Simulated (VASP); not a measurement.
# SrCl2 (I4_1/amd) in VASP: a series of runs

The runs below take SrCl2 through single point, with PBE.

Everything below comes from runs of VASP 6.6.1. Logs are shortened: lines on timing, memory, paths and dates and some standing lists are left out, and cuts for length are marked.

### 1 The cell of the first run

Symmetry: I4_1/amd, No. 141, tetragonal system. Conventional cell: a = 5.576 Å, b = 5.576 Å, c = 13.844 Å, α = 90.00°, β = 90.00°, γ = 90.00°. Sr (site symmetry -4m2) has 6 Cl at 2.85 to 2.87 Å within 3.8 Å. Within 3.8 Å of Cl (site symmetry 2mm) lie 3 Sr at 2.85 to 2.87 Å and 2 Cl at 3.60 Å.

### 2 Single point, PBE (35.88 Å³/atom)

File INCAR:

```
PREC = Accurate
ENCUT = 520
EDIFF = 1E-6
ISMEAR = 0
SIGMA = 0.01
LREAL = F
LASPH = T
NELM = 60
ALGO = Normal
ISIF = 2
LWAVE = F
LCHARG = T
GGA = PE
LELF = T
LVHAR = T
NBANDS = 33
```

File KPOINTS:

```
regular mesh
0
Gamma
  6 6 6
```

File POSCAR:

```
SrCl2
1.0
   -2.7882179032      2.7882179032      6.9221827173
    2.7882179032     -2.7882179032      6.9221827173
    2.7882179032      2.7882179032     -6.9221827173
Sr Cl
2 4
Direct
    0.7500000000      0.2500000000      0.5000000000
    0.0000000000      0.0000000000      0.0000000000
    0.5426323139      0.0426323139      0.5000000000
    0.7926323139      0.7926323139      0.0000000000
    0.2073676861      0.2073676861      0.0000000000
    0.9573676861      0.4573676861      0.5000000000
```

Potentials or basis: VASP PAW PBE potentials, release 64 (Sr_sv, Cl).

Started as:

```
cat potpaw_PBE.64/Sr_sv/POTCAR potpaw_PBE.64/Cl/POTCAR > POTCAR
mpirun -np 1 vasp_std > vasp.out
```

OUTCAR:

```text
PREC = Accurate
   ENCUT = 520
   EDIFF = 1E-6
   ISMEAR = 0
   LREAL = F
   LASPH = T
   NELM = 60
   ISIF = 2
   GGA = PE

 ion  position               nearest neighbor table
   1  0.750  0.250  0.500-   4 2.85   5 2.85   4 2.85   5 2.85   3 2.87   6 2.87   2 4.44   2 4.44
                             2 4.44   2 4.44
   2  0.000  0.000  0.000-   3 2.85   6 2.85   3 2.85   6 2.85   5 2.87   4 2.87   1 4.44   1 4.44
                             1 4.44   1 4.44
   3  0.543  0.043  0.500-   2 2.85   2 2.85   1 2.87
   4  0.793  0.793  0.000-   1 2.85   1 2.85   2 2.87
   5  0.207  0.207  0.000-   1 2.85   1 2.85   2 2.87
   6  0.957  0.457  0.500-   2 2.85   2 2.85   1 2.87

  LATTYP: Found a body centered tetragonal cell.
 ALAT       =     5.5764358064
 C/A-ratio  =     2.4826548561

  Lattice vectors:

 A1 = (  -2.7882179032,   2.7882179032,   6.9221827173)
 A2 = (   2.7882179032,  -2.7882179032,   6.9221827173)
 A3 = (   2.7882179032,   2.7882179032,  -6.9221827173)

Analysis of symmetry for initial positions (statically):
=====================================================================
 Subroutine PRICEL returns:
 Original cell was already a primitive cell.

 Routine SETGRP: Setting up the symmetry group for a
 body centered tetragonal supercell.

 Subroutine GETGRP returns: Found 16 space group operations
 (whereof  8 operations were pure point group operations)
 out of a pool of 16 trial point group operations.

The static configuration has the point symmetry D_2d.
 The point group associated with its full space group is D_4h.

Analysis of symmetry for dynamics (positions and initial velocities):
=====================================================================
 Subroutine PRICEL returns:
 Original cell was already a primitive cell.

 Routine SETGRP: Setting up the symmetry group for a
 body centered tetragonal supercell.

 Subroutine GETGRP returns: Found 16 space group operations
 (whereof  8 operations were pure point group operations)
 out of a pool of 16 trial point group operations.

The dynamic configuration has the point symmetry D_2d.
 The point group associated with its full space group is D_4h.

 Subroutine INISYM returns: Found 16 space group operations
 (whereof  8 operations are pure point group operations),
 and found     1 'primitive' translations
[... 96 lines left out ...]
   ICHARG =      2    charge: 1-file 2-atom 10-const
   ISPIN  =      1    spin polarized calculation?
   LNONCOLLINEAR =      F non collinear calculations
   LSORBIT =      F    spin-orbit coupling
   LASPH  =      T    aspherical Exc in radial PAW
   ENCUT  =  520.0 eV  38.22 Ry    6.18 a.u.  14.81 14.81 14.81*2*pi/ulx,y,z
   NELM   =     60;   NELMIN=  2; NELMDL= -5     # of ELM steps
   EDIFF  = 0.1E-05   stopping-criterion for ELM
   LREAL  =      F    real-space projection
   EDIFFG = 0.1E-04   stopping-criterion for IOM
   NSW    =      0    number of steps for IOM
   IBRION =     -1    ionic relax: 0-MD 1-quasi-New 2-CG
   NFREE  =      0    steps in history (QN), initial steepest desc. (CG)
   ISIF   =      2    stress and relaxation
   ISYM   =      2    0-nonsym 1-usesym 2-fastsym
   POTIM  = 0.5000    time-step for ionic-motion
   TEBEG  =    0.0;   TEEND  =   0.0 temperature during run
   PSTRESS=    0.0 pullay stress
   NELECT =      48.0000    total number of electrons
   NUPDOWN=      -1.0000    fix difference up-down
   EMIN   =  10.00;   EMAX   =-10.00  energy-range for DOS
   EFERMI =   0.00;   METHOD = LEGACY
   ISMEAR =     0;   SIGMA  =   0.01  broadening in eV -4-tet -1-fermi 0-gaus
   EFERMI_NEDOS =   21; number of points for ismear=-14 and -15
   IALGO  =     38    algorithm
   IMIX   =      4    mixing-type and parameters
     AMIX     =   0.40;   BMIX     =  1.00
     AMIX_MAG =   1.60;   BMIX_MAG =  1.00
  volume/ion in A,a.u.               =      35.88       242.10
  Fermi-wavevector in a.u.,A,eV,Ry     =   0.992742  1.876010 13.409042  0.985537
  Thomas-Fermi vector in A             =   2.124575
   LORBIT       =      0    0 simple, 1 ext, 2 COOP (PROOUT), +10 PAW based schemes
   GGA     = PE    functional components
   LHFCALC =     F    Hartree Fock is set to
   AEXX    =    0.0000 exact exchange contribution
   IVDW    =     0    specifies the selected vdW correction
   LEPSILON=     F    determine dielectric tensor
   LRPA    =     F    only Hartree local field effects (RPA)
 non-spin polarized calculation
 Gauss-broadening in eV      SIGMA  =   0.01
  energy-cutoff  :      520.00
  volume of cell :      215.26
 maximum number of plane-waves:      5822
   NGX = 29   NGY = 29   NGZ = 29

 number of electron      48.0000001 magnetization

 Free energy of the ion-electron system (eV)
  ---------------------------------------------------
  ext. energy  EPLUGINS =         0.00000000
  ---------------------------------------------------
  free energy    TOTEN  =       -25.29951365 eV

  energy without entropy =      -25.29951365  energy(sigma->0) =      -25.29951365

 E-fermi :  -1.8395     XC(G=0):  -7.0909

 val. band max:       -1.9589256454   @ k =   0.5000   0.5000   0.0000
 cond. band min:       3.6949816796   @ k =   0.0000   0.0000   0.0000
 fundamental gap:      5.6539073250
 Fermi energy:        -1.8394916607

 k-point     1 :       0.0000    0.0000    0.0000
  band No.  band energies     occupation
      1     -34.1603      2.00000
      2     -34.1513      2.00000
      3     -16.5542      2.00000
      4     -16.2652      2.00000
      5     -16.2652      2.00000
      6     -16.2331      2.00000
[... 853 lines left out ...]
     32       6.1008      0.00000
     33       6.3319      0.00000

 [... further k-points ...]
[... 5 lines left out ...]
  --------------------------------------------------------------------------------------
  -------------------------------------------------------------------------------------
  Total        2.4055467      2.4055467      2.6663856      0.0000000      0.0000000      0.0000000
  in kB       17.9047353     17.9047353     19.8461865      0.0000000      0.0000000      0.0000000
  external PRESSURE =      18.5518857 kB  Pullay stress =       0.0000000 kB

 VOLUME and BASIS-vectors are now :
 -----------------------------------------------------------------------------
  energy-cutoff  :      520.00
  volume of cell :      215.26
      direct lattice vectors                 reciprocal lattice vectors
    -2.788217903  2.788217903  6.922182717     0.000000000  0.179326013  0.072231552
     2.788217903 -2.788217903  6.922182717     0.179326013  0.000000000  0.072231552
     2.788217903  2.788217903 -6.922182717     0.179326013  0.179326013  0.000000000

 POSITION                                       TOTAL-FORCE (eV/Angst)
 -----------------------------------------------------------------------------------
     -0.00000      2.78822      3.46109         0.000000      0.000000      0.000000
      0.00000      0.00000      0.00000         0.000000      0.000000      0.000000
      0.00000      2.78822      0.59022        -0.000000      0.000000     -0.133450
      0.00000      0.00000     10.97349         0.000000     -0.000000     -0.133450
      0.00000      0.00000      2.87087         0.000000     -0.000000      0.133450
      0.00000      2.78822      6.33197        -0.000000      0.000000      0.133450
 -----------------------------------------------------------------------------------
    total drift:                               -0.000000     -0.000000      0.000000

  FREE ENERGIE OF THE ION-ELECTRON SYSTEM (eV)
  ---------------------------------------------------
  free  energy   TOTEN  =       -25.2995136509 eV

  energy  without entropy=      -25.2995136509  energy(sigma->0) =      -25.29951365
```

OSZICAR:

```text
N       E                     dE             d eps       ncg     rms          rms(c)
DAV:   1     0.354993819517E+03    0.35499E+03   -0.21214E+04  1980   0.126E+03
DAV:   2     0.828908220697E+01   -0.34670E+03   -0.33383E+03  2680   0.265E+02
DAV:   3    -0.249493897128E+02   -0.33238E+02   -0.33076E+02  2999   0.786E+01
DAV:   4    -0.259696744532E+02   -0.10203E+01   -0.10183E+01  3112   0.143E+01
DAV:   5    -0.260145313197E+02   -0.44857E-01   -0.44850E-01  3071   0.217E+00    0.229E+01
DAV:   6    -0.252720731713E+02    0.74246E+00   -0.16647E+00  2464   0.538E+00    0.147E+01
DAV:   7    -0.253068405395E+02   -0.34767E-01   -0.13297E+00  2608   0.494E+00    0.220E+00
DAV:   8    -0.252937863082E+02    0.13054E-01   -0.21654E-01  2398   0.190E+00    0.624E-01
DAV:   9    -0.252969566687E+02   -0.31704E-02   -0.88016E-03  2624   0.442E-01    0.224E-01
DAV:  10    -0.252989738597E+02   -0.20172E-02   -0.14808E-03  2807   0.197E-01    0.707E-02
DAV:  11    -0.252994347492E+02   -0.46089E-03   -0.37831E-04  2416   0.104E-01    0.429E-02
DAV:  12    -0.252995107684E+02   -0.76019E-04   -0.87794E-05  2782   0.489E-02    0.902E-03
DAV:  13    -0.252995134971E+02   -0.27287E-05   -0.83329E-06  2400   0.138E-02    0.509E-03
DAV:  14    -0.252995136509E+02   -0.15385E-06   -0.86688E-07  1759   0.507E-03
   1 F= -.25299514E+02 E0= -.25299514E+02  d E =-.117264E-65
```

It took 5.9 min on 1 thread of Intel Xeon Platinum 8375C at 2.90GHz (Ice Lake), shared host; peak memory 0.56 GiB.

What came out:

| Property | Result |
| --- | --- |
| Free energy | -25.2995 eV |
| Pressure | 1.9 GPa |
| Largest force | 0.133 eV/Å |
| Band gap on the k mesh | 5.65 eV (least direct gap 5.82 eV) |

Forces in eV/Å, atoms in the order of the input:
```
Sr   0.000  0.000  0.000
Sr   0.000  0.000  0.000
Cl   0.000  0.000 -0.133
Cl   0.000  0.000 -0.133
Cl   0.000  0.000  0.133
Cl   0.000  0.000  0.133
```

A k mesh can miss the band edges.

[end of part 1 of 3]
